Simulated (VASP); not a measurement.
Ir, 1 atom in the cell. Symmetry: Fm-3m, No. 225, cubic system. The conventional cell has a = 3.983 Å, b = 3.983 Å, c = 3.983 Å, α = 90.00°, β = 90.00°, γ = 90.00°. Ir (site symmetry m-3m) has 12 Ir at 2.82 Å within 3.7 Å. 

- Program: VASP 6.6.1
- Task: single point
- Functional: PBE
- Potentials or basis: VASP PAW PBE potentials, release 64 (Ir)
- Cutoff: 500 eV
- k mesh: 18 × 18 × 18
- Occupations: methfessel-paxton, width 0.2 eV
- Spin: no spin polarisation
- Dipole correction: no
- Further INCAR settings: ALGO = Normal; EDIFF = 1e-06; NBANDS = 10

Potentials or basis: VASP PAW PBE potentials, release 64 (Ir).

Run with:

```console
$ cat potpaw_PBE.64/Ir/POTCAR > POTCAR
$ mpirun -np 1 vasp_std > vasp.out
```

Hardware: 1 thread of Intel Xeon 8481C (shared host).

**Question.** How long does it take, and how much memory?

**Answer.** Run time: 19 s on 1 thread of Intel Xeon 8481C (shared host), peak memory 0.17 GiB. Counts: scf iterations 11, k points 195.
